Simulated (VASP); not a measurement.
# GaN (P6_3/mmc) in VASP: a series of runs

GaN is run at these levels: HSE06, PBE; tasks: single point.

Everything below comes from runs of VASP 6.6.1. Logs are shortened: lines on timing, memory, paths and dates and some standing lists are left out, and cuts for length are marked.

## 1. The cell of the first run

The structure is hexagonal, space group P6_3/mmc (No. 194). The conventional cell has a = 2.958 Å, b = 2.958 Å, c = 5.032 Å, α = 90.00°, β = 90.00°, γ = 120.00°. Ga (site symmetry -3m) has 6 N at 2.12 Å and 2 Ga at 2.52 Å within 2.8 Å. N (site symmetry -6m2) has 6 Ga at 2.12 Å within 2.8 Å.

## 2. Single point, HSE06

POSCAR

```
GaN
1.0
    2.9581088407      0.0000000000      0.0000000000
   -1.4790544203      2.5617974032      0.0000000000
    0.0000000000      0.0000000000      5.0323360285
Ga N
2 2
Direct
    0.0000000000      0.0000000000      0.0000000000
    0.0000000000      0.0000000000      0.5000000000
    0.3333333333      0.6666666667      0.2500000000
    0.6666666667      0.3333333333      0.7500000000
```

INCAR.step1

```
PREC = Accurate
ENCUT = 520
EDIFF = 1E-5
ISMEAR = -1
SIGMA = 0.02
LREAL = False
LASPH = True
NELM = 80
ALGO = Normal
ISIF = 2
LWAVE = True
LCHARG = False
GGA = PE
NBANDS = 26
KPAR = 4
```

INCAR.step2

```
PREC = Accurate
ENCUT = 520
EDIFF = 1E-6
ISMEAR = -1
SIGMA = 0.02
LREAL = False
LASPH = True
NELM = 80
ALGO = Normal
ISIF = 2
LWAVE = False
LCHARG = False
GGA = PE
LHFCALC = True
HFSCREEN = 0.2079
PRECFOCK = Normal
ISTART = 1
NBANDS = 26
KPAR = 4
```

KPOINTS

```
Automatic mesh
0
Gamma
  6 6 4
```

Potentials or basis: VASP PAW PBE potentials, release 64 (Ga_d, N).

The run is started by

```
> cat potpaw_PBE.64/Ga_d/POTCAR potpaw_PBE.64/N/POTCAR > POTCAR
> cp INCAR.step1 INCAR
> mpirun -np 4 vasp_std > vasp.out
> cp INCAR.step2 INCAR
> mpirun -np 4 vasp_std > vasp.out
```

OUTCAR:

```text
PREC = Accurate
   ENCUT = 520
   EDIFF = 1E-6
   ISMEAR = -1
   LREAL = False
   LASPH = True
   NELM = 80
   ISIF = 2
   GGA = PE
   LHFCALC = True
   HFSCREEN = 0.2079
   PRECFOCK = Normal
   ISTART = 1

 ion  position               nearest neighbor table
   1  0.000  0.000  0.000-   3 2.12   4 2.12   3 2.12   4 2.12   4 2.12   3 2.12   2 2.52   2 2.52

   2  0.000  0.000  0.500-   3 2.12   4 2.12   3 2.12   4 2.12   4 2.12   3 2.12   1 2.52   1 2.52

   3  0.333  0.667  0.250-   1 2.12   2 2.12   1 2.12   2 2.12   1 2.12   2 2.12
   4  0.667  0.333  0.750-   1 2.12   2 2.12   1 2.12   2 2.12   1 2.12   2 2.12

  LATTYP: Found a hexagonal cell.
 ALAT       =     2.9581088407
 C/A-ratio  =     1.7012004289

  Lattice vectors:

 A1 = (   2.9581088407,   0.0000000000,   0.0000000000)
 A2 = (  -1.4790544203,   2.5617974032,   0.0000000000)
 A3 = (   0.0000000000,   0.0000000000,   5.0323360285)

Analysis of symmetry for initial positions (statically):
=====================================================================
 Subroutine PRICEL returns:
 Original cell was already a primitive cell.

 Routine SETGRP: Setting up the symmetry group for a
 hexagonal supercell.

 Subroutine GETGRP returns: Found 24 space group operations
 (whereof 12 operations were pure point group operations)
 out of a pool of 24 trial point group operations.

The static configuration has the point symmetry D_3d.
 The point group associated with its full space group is D_6h.

Analysis of symmetry for dynamics (positions and initial velocities):
=====================================================================
 Subroutine PRICEL returns:
 Original cell was already a primitive cell.

 Routine SETGRP: Setting up the symmetry group for a
 hexagonal supercell.

 Subroutine GETGRP returns: Found 24 space group operations
 (whereof 12 operations were pure point group operations)
 out of a pool of 24 trial point group operations.

The dynamic configuration has the point symmetry D_3d.
 The point group associated with its full space group is D_6h.

 Subroutine INISYM returns: Found 24 space group operations
 (whereof 12 operations are pure point group operations),
 and found     1 'primitive' translations

[... 95 lines left out ...]
   LREAL  =      F    real-space projection
   EDIFFG = 0.1E-04   stopping-criterion for IOM
   NSW    =      0    number of steps for IOM
   IBRION =     -1    ionic relax: 0-MD 1-quasi-New 2-CG
   NFREE  =      0    steps in history (QN), initial steepest desc. (CG)
   ISIF   =      2    stress and relaxation
   ISYM   =      3    0-nonsym 1-usesym 2-fastsym
   POTIM  = 0.5000    time-step for ionic-motion
   TEBEG  =    0.0;   TEEND  =   0.0 temperature during run
   PSTRESS=    0.0 pullay stress
   NELECT =      36.0000    total number of electrons
   NUPDOWN=      -1.0000    fix difference up-down
   EMIN   =  10.00;   EMAX   =-10.00  energy-range for DOS
   EFERMI =   0.00;   METHOD = LEGACY
   ISMEAR =    -1;   SIGMA  =   0.02  broadening in eV -4-tet -1-fermi 0-gaus
   EFERMI_NEDOS =   21; number of points for ismear=-14 and -15
   IALGO  =     38    algorithm
   IMIX   =      1    mixing-type and parameters
     AMIX     =   0.40;   BMIX     =  1.00
     AMIX_MAG =   1.60;   BMIX_MAG =  1.00
  volume/ion in A,a.u.               =       9.53        64.34
  Fermi-wavevector in a.u.,A,eV,Ry     =   1.605953  3.034811 35.090579  2.579085
  Thomas-Fermi vector in A             =   2.702217
   LORBIT       =      0    0 simple, 1 ext, 2 COOP (PROOUT), +10 PAW based schemes
   GGA     = PE    functional components
   LHFCALC =     T    Hartree Fock is set to
   PRECFOCK=normal    Normal, Fast or Accurate (Low or Medium for compatibility)
   ENCUT4O =  -1.0   cutoff for four orbital integrals eV
   NKREDX  =     1    reduce k-point grid by
   NKREDY  =     1    reduce k-point grid by
   NKREDZ  =     1    reduce k-point grid by
   AEXX    =    0.2500 exact exchange contribution
   HFSCREEN=    0.2079 screening length (either q_TF or 0.3 A-1)
   HFSCREENC=   0.2079 screening length for correlation (either q_TF or 0.3 A-1)
   ENCUTFOCK=  -1.0 apply spherical cutoff to Coloumb kernel
   IVDW    =     0    specifies the selected vdW correction
   LEPSILON=     F    determine dielectric tensor
   LRPA    =     F    only Hartree local field effects (RPA)
 non-spin polarized calculation
  energy-cutoff  :      520.00
  volume of cell :       38.14
 maximum number of plane-waves:      1051
 NGX is ok and might be reduce to    24

 number of electron      36.0000032 magnetization

 Free energy of the ion-electron system (eV)
  ---------------------------------------------------
  ext. energy  EPLUGINS =         0.00000000
  ---------------------------------------------------
  free energy    TOTEN  =       -26.97222830 eV

  energy without entropy =      -26.97222830  energy(sigma->0) =      -26.97222830

 E-fermi :   7.6181     XC(G=0): -10.5784

 val. band max:        7.1223484440   @ k =   0.1667   0.0000   0.0000
 cond. band min:       9.8028076148   @ k =   0.3333   0.3333   0.0000
 fundamental gap:      2.6804591708
 Fermi energy:         7.6181356785

 k-point     1 :       0.0000    0.0000    0.0000
  band No.  band energies     occupation
      1     -11.8911      2.00000
      2      -9.7721      2.00000
      3      -9.5845      2.00000
      4      -9.5845      2.00000
      5      -9.3684      2.00000
      6      -9.3684      2.00000
[... 598 lines left out ...]
     25      20.2357      0.00000
     26      20.2357      0.00000

------------------------ aborting loop because EDIFF is reached ----------------------------------------

  FORCE on cell =-STRESS in cart. coord.  units (eV):
  Direction    XX          YY          ZZ          XY          YZ          ZX
  --------------------------------------------------------------------------------------
  -------------------------------------------------------------------------------------
  Total        0.2213311      0.2213311      0.2384818      0.0000000      0.0000000      0.0000000
  in kB        9.2987469      9.2987469     10.0192952      0.0000000      0.0000000      0.0000000
  external PRESSURE =       9.5389296 kB  Pullay stress =       0.0000000 kB

 VOLUME and BASIS-vectors are now :
 -----------------------------------------------------------------------------
  energy-cutoff  :      520.00
  volume of cell :       38.14
      direct lattice vectors                 reciprocal lattice vectors
     2.958108841  0.000000000  0.000000000     0.338053822  0.195175465  0.000000000
    -1.479054420  2.561797403  0.000000000     0.000000000  0.390350930  0.000000000
     0.000000000  0.000000000  5.032336028     0.000000000  0.000000000  0.198714870

 POSITION                                       TOTAL-FORCE (eV/Angst)
 -----------------------------------------------------------------------------------
      0.00000      0.00000      0.00000        -0.000000      0.000000     -0.000000
      0.00000      0.00000      2.51617         0.000000      0.000000     -0.000000
     -0.00000      1.70786      1.25808        -0.000000      0.000000     -0.000000
      1.47905      0.85393      3.77425         0.000000     -0.000000      0.000000
 -----------------------------------------------------------------------------------
    total drift:                                0.000002      0.000005     -0.000013

  FREE ENERGIE OF THE ION-ELECTRON SYSTEM (eV)
  ---------------------------------------------------
  free  energy   TOTEN  =       -26.9722283002 eV

  energy  without entropy=      -26.9722283002  energy(sigma->0) =      -26.97222830
```

Run time: 41 min. Hardware: 4 MPI ranks of Intel Xeon Platinum 8488C (Sapphire Rapids), shared host; peak memory 0.27 GiB.

What came out:

* Free energy: -26.9722 eV
* Pressure: 1.0 GPa
* Band gap on the k mesh: 2.68 eV (least direct gap 3.14 eV)

Levels at points of the mesh, in eV from the valence-band top:
```csv
k point,band 14,band 15,band 16,band 17,band 18,band 19,band 20,band 21,band 22,band 23
"(0.00, 0.00, 0.00)",-0.96,-0.57,-0.57,-0.14,-0.14,2.99,5.94,11.41,12.12,12.12
"(0.50, 0.00, 0.00)",-6.71,-5.45,-3.13,-2.88,-0.30,5.03,6.32,6.61,10.47,11.05
"(0.00, 0.00, 0.50)",-5.59,-0.33,-0.33,-0.33,-0.33,5.82,5.82,10.94,10.94,12.73
"(0.50, 0.00, 0.50)",-8.47,-2.39,-2.39,-1.90,-1.90,4.32,4.32,9.34,9.34,12.19
```

Caveat: the PAW data sets were made with another functional, which shifts forces and pressure a little. A k mesh can miss the band edges.

## 3. Single point, HSE06

This run uses another cell than the first one, of 9.59 Å³/atom.

POSCAR

```
GaN
1.0
    2.9672035366      0.0000000000      0.0000000000
   -1.4836017683      2.5696736409      0.0000000000
    0.0000000000      0.0000000000      5.0329255204
Ga N
2 2
Direct
    0.0000000000      0.0000000000      0.0000000000
    0.0000000000      0.0000000000      0.5000000000
    0.3333333333      0.6666666667      0.2500000000
    0.6666666667      0.3333333333      0.7500000000
```

INCAR.step1

```
PREC = Accurate
ENCUT = 520
EDIFF = 1E-5
ISMEAR = 0
SIGMA = 0.01
LREAL = False
LASPH = True
NELM = 60
ALGO = Normal
ISIF = 2
LWAVE = True
GGA = PE
NBANDS = 26
KPAR = 4
```

INCAR.step2

```
PREC = Accurate
ENCUT = 520
EDIFF = 1E-6
ISMEAR = 0
SIGMA = 0.01
LREAL = False
LASPH = True
NELM = 60
ALGO = Normal
ISIF = 2
LWAVE = False
LCHARG = True
GGA = PE
LHFCALC = True
HFSCREEN = 0.2079
PRECFOCK = Normal
LVHAR = True
ISTART = 1
NBANDS = 26
KPAR = 4
```

KPOINTS

```
regular mesh
0
Gamma
  6 6 4
```

Potentials or basis: VASP PAW PBE potentials, release 64 (Ga_d, N).

The run is started by

```
> cat potpaw_PBE.64/Ga_d/POTCAR potpaw_PBE.64/N/POTCAR > POTCAR
> cp INCAR.step1 INCAR
> mpirun -np 4 vasp_std > vasp.out
> cp INCAR.step2 INCAR
> mpirun -np 4 vasp_std > vasp.out
```

Wall time 31 min (4 MPI ranks of Intel Xeon Platinum 8488C (Sapphire Rapids), shared host); peak memory 0.27 GiB.

It converged, with:

* Free energy: -26.9723 eV
* Pressure: -0.5 GPa
* Band gap on the k mesh: 2.66 eV (least direct gap 3.07 eV)

Stress tensor (GPa, compression positive):
```
-0.98  0.00  0.00
 0.00 -0.98  0.00
 0.00  0.00  0.59
```

Levels at points of the mesh, in eV from the valence-band top:
```csv
k point,band 15,band 16,band 17,band 18,band 19,band 20,band 21,band 22
"(0.00, 0.00, 0.00)",-0.57,-0.57,-0.15,-0.15,2.92,5.87,11.36,12.04
"(0.50, 0.00, 0.00)",-5.39,-3.12,-2.85,-0.29,5.01,6.29,6.56,10.43
"(0.00, 0.00, 0.50)",-0.33,-0.33,-0.33,-0.33,5.74,5.74,10.92,10.92
"(0.50, 0.00, 0.50)",-2.36,-2.36,-1.89,-1.89,4.30,4.30,9.32,9.32
```

Caveat: the PAW data sets were made with another functional, which shifts forces and pressure a little.

## 4. Single point, PBE

This run uses another cell than the first one, of 9.59 Å³/atom.

INCAR

```
SYSTEM = GaN
  PREC = Accurate
  ENCUT = 520
  EDIFF = 1E-7
  ISMEAR = 0
  SIGMA = 0.01
  LREAL = .FALSE.
  LASPH = .TRUE.
  NELM = 100
  ALGO = Normal
  ISIF = 2
  LWAVE = .FALSE.
  LCHARG = .FALSE.
  GGA = PE
  NBANDS = 26
```

KPOINTS

```
Automatic mesh
0
G
  6 6 4
  0 0 0
```

POSCAR is that of step 3.

Potentials or basis: VASP PAW PBE potentials, release 64 (Ga_d, N).

The run is started by

```
> cat potpaw_PBE.64/Ga_d/POTCAR potpaw_PBE.64/N/POTCAR > POTCAR
> mpirun -np 1 vasp_std > vasp.out
```

OUTCAR:

```text
SYSTEM = GaN
   PREC = Accurate
   ENCUT = 520
   EDIFF = 1E-7
   ISMEAR = 0
   LREAL = .FALSE.
   LASPH = .TRUE.
   NELM = 100
   ISIF = 2
   GGA = PE

 ion  position               nearest neighbor table
   1  0.000  0.000  0.000-   3 2.13   4 2.13   4 2.13   3 2.13   4 2.13   3 2.13   2 2.52   2 2.52

   2  0.000  0.000  0.500-   3 2.13   4 2.13   4 2.13   3 2.13   4 2.13   3 2.13   1 2.52   1 2.52

   3  0.333  0.667  0.250-   1 2.13   2 2.13   1 2.13   2 2.13   1 2.13   2 2.13
   4  0.667  0.333  0.750-   1 2.13   2 2.13   1 2.13   2 2.13   1 2.13   2 2.13

  LATTYP: Found a hexagonal cell.
 ALAT       =     2.9672035366
 C/A-ratio  =     1.6961847943

  Lattice vectors:

 A1 = (   2.9672035366,   0.0000000000,   0.0000000000)
 A2 = (  -1.4836017683,   2.5696736409,   0.0000000000)
 A3 = (   0.0000000000,   0.0000000000,   5.0329255204)

Analysis of symmetry for initial positions (statically):
=====================================================================
 Subroutine PRICEL returns:
 Original cell was already a primitive cell.

 Routine SETGRP: Setting up the symmetry group for a
 hexagonal supercell.

 Subroutine GETGRP returns: Found 24 space group operations
 (whereof 12 operations were pure point group operations)
[... 170 lines left out ...]
 cond. band min:       9.1117732856   @ k =   0.3333   0.3333   0.0000
 fundamental gap:      1.3167452333
 Fermi energy:         7.9128711993

 k-point     1 :       0.0000    0.0000    0.0000
  band No.  band energies     occupation
      1      -9.5195      2.00000
      2      -6.8376      2.00000
      3      -6.6113      2.00000
      4      -6.5864      2.00000
      5      -6.5864      2.00000
      6      -6.4169      2.00000
[... 598 lines left out ...]
     25      19.0541      0.00000
     26      19.0541      0.00000

------------------------ aborting loop because EDIFF is reached ----------------------------------------

  FORCE on cell =-STRESS in cart. coord.  units (eV):
  Direction    XX          YY          ZZ          XY          YZ          ZX
  --------------------------------------------------------------------------------------
  -------------------------------------------------------------------------------------
  Total        2.0336680      2.0336680      2.3363294      0.0000000      0.0000000     -0.0000000
  in kB       84.9072620     84.9072620     97.5436144      0.0000000      0.0000000     -0.0000000
  external PRESSURE =      89.1193795 kB  Pullay stress =       0.0000000 kB

 VOLUME and BASIS-vectors are now :
 -----------------------------------------------------------------------------
  energy-cutoff  :      520.00
  volume of cell :       38.37
      direct lattice vectors                 reciprocal lattice vectors
     2.967203537  0.000000000  0.000000000     0.337017662  0.194577238  0.000000000
    -1.483601768  2.569673641  0.000000000     0.000000000  0.389154476  0.000000000
     0.000000000  0.000000000  5.032925520     0.000000000  0.000000000  0.198691595

 POSITION                                       TOTAL-FORCE (eV/Angst)
 -----------------------------------------------------------------------------------
      0.00000      0.00000      0.00000        -0.000000      0.000000      0.000000
      0.00000      0.00000      2.51646        -0.000000      0.000000      0.000000
     -0.00000      1.71312      1.25823        -0.000000     -0.000000      0.000000
      1.48360      0.85656      3.77469         0.000000      0.000000     -0.000000
 -----------------------------------------------------------------------------------
    total drift:                               -0.000000      0.000000      0.000000

  FREE ENERGIE OF THE ION-ELECTRON SYSTEM (eV)
  ---------------------------------------------------
  free  energy   TOTEN  =       -21.8404782710 eV

  energy  without entropy=      -21.8404782710  energy(sigma->0) =      -21.84047827
```

OSZICAR:

```text
N       E                     dE             d eps       ncg     rms          rms(c)
DAV:   1     0.257461034992E+03    0.25746E+03   -0.17681E+04  1236   0.269E+03
DAV:   2     0.571310723820E+01   -0.25175E+03   -0.23922E+03  1180   0.470E+02
DAV:   3    -0.244647894428E+02   -0.30178E+02   -0.29728E+02  1294   0.134E+02
DAV:   4    -0.253330269878E+02   -0.86824E+00   -0.86383E+00  1282   0.241E+01
DAV:   5    -0.253512808869E+02   -0.18254E-01   -0.18219E-01  1322   0.351E+00    0.102E+01
DAV:   6    -0.218358534515E+02    0.35154E+01   -0.83631E+00  1864   0.490E+01    0.299E+00
DAV:   7    -0.218699393453E+02   -0.34086E-01   -0.97025E-01  1152   0.791E+00    0.233E+00
DAV:   8    -0.218518730878E+02    0.18066E-01   -0.12428E-01  1608   0.405E+00    0.950E-01
DAV:   9    -0.218400618175E+02    0.11811E-01   -0.31676E-02  1576   0.321E+00    0.239E-01
DAV:  10    -0.218405012421E+02   -0.43942E-03   -0.35008E-03  1182   0.391E-01    0.125E-01
DAV:  11    -0.218404806289E+02    0.20613E-04   -0.75713E-05  1774   0.180E-01    0.376E-02
DAV:  12    -0.218404764294E+02    0.41996E-05   -0.22174E-05  1324   0.400E-02    0.557E-03
DAV:  13    -0.218404784509E+02   -0.20215E-05   -0.24031E-06  1616   0.176E-02    0.183E-03
DAV:  14    -0.218404782876E+02    0.16330E-06   -0.33020E-07  1156   0.842E-03    0.187E-03
DAV:  15    -0.218404782710E+02    0.16546E-07   -0.12849E-07   742   0.272E-03
   1 F= -.21840478E+02 E0= -.21840478E+02  d E =-.115003E-63
```

stdout:

```text
POSCAR found type information on POSCAR GaN
 POSCAR found :  2 types and       4 ions
 scaLAPACK will be used
 LDA part: xc-table for (Slater+PW92), standard interpolation
 POSCAR, INCAR and KPOINTS ok, starting setup
 FFT: planning ... GRIDC
 FFT: planning ... GRID_SOFT
 FFT: planning ... GRID
 WAVECAR not read
 entering main loop
```

Run time: 27 s. Hardware: 1 thread of Intel Xeon Platinum 8488C (Sapphire Rapids), shared host; peak memory 0.16 GiB.

Results:

| Item | Value |
| --- | --- |
| Free energy | -21.8405 eV |
| Pressure | 8.9 GPa |
| Band gap on the k mesh | 1.32 eV (least direct gap 1.77 eV) |

Levels at points of the mesh, in eV from the valence-band top:
| k point | band 15 | band 16 | band 17 | band 18 | band 19 | band 20 | band 21 | band 22 |
| --- | --- | --- | --- | --- | --- | --- | --- | --- |
| (0.00, 0.00, 0.00) | -0.56 | -0.56 | -0.11 | -0.11 | 1.66 | 4.61 | 9.25 | 10.43 |
| (0.50, 0.00, 0.00) | -5.04 | -2.88 | -2.83 | -0.25 | 3.65 | 5.00 | 5.20 | 8.92 |
| (0.00, 0.00, 0.50) | -0.31 | -0.31 | -0.31 | -0.31 | 4.36 | 4.36 | 9.27 | 9.27 |
| (0.50, 0.00, 0.50) | -2.21 | -2.21 | -1.74 | -1.74 | 3.01 | 3.01 | 8.04 | 8.04 |

Caveat: the cell stands under pressure. A k mesh can miss the band edges.

## 5. Overview

```csv
level,cell,smearing,grid for exact exchange (PRECFOCK),share of exact exchange,screening parameter,gap on the mesh (eV),pressure (GPa)
HSE06,"a = 2.958, b = 2.958, c = 5.032 Å, angles 90.0, 90.0, 120.0°, 4 atoms",fermi-dirac 0.02 eV,Normal,0.25,0.2079 1/Å,2.68,1.0
HSE06,"a = 2.967, b = 2.967, c = 5.033 Å, angles 90.0, 90.0, 120.0°, 4 atoms",gaussian 0.01 eV,Normal,0.25,0.2079 1/Å,2.66,-0.5
PBE,"a = 2.967, b = 2.967, c = 5.033 Å, angles 90.0, 90.0, 120.0°, 4 atoms",gaussian 0.01 eV,-,-,-,1.32,8.9
```

Alike in all rows: task single point; potentials or basis VASP PAW PBE potentials, release 64 (Ga_d, N); no spin polarisation; k mesh 6 × 6 × 4; cutoff (eV) 520.

Caveats: the PAW data sets were made with another functional, which shifts forces and pressure a little (at least some runs); the cell stands under pressure (at least some runs).

Absolute energies hang on the potentials; compare differences alone.
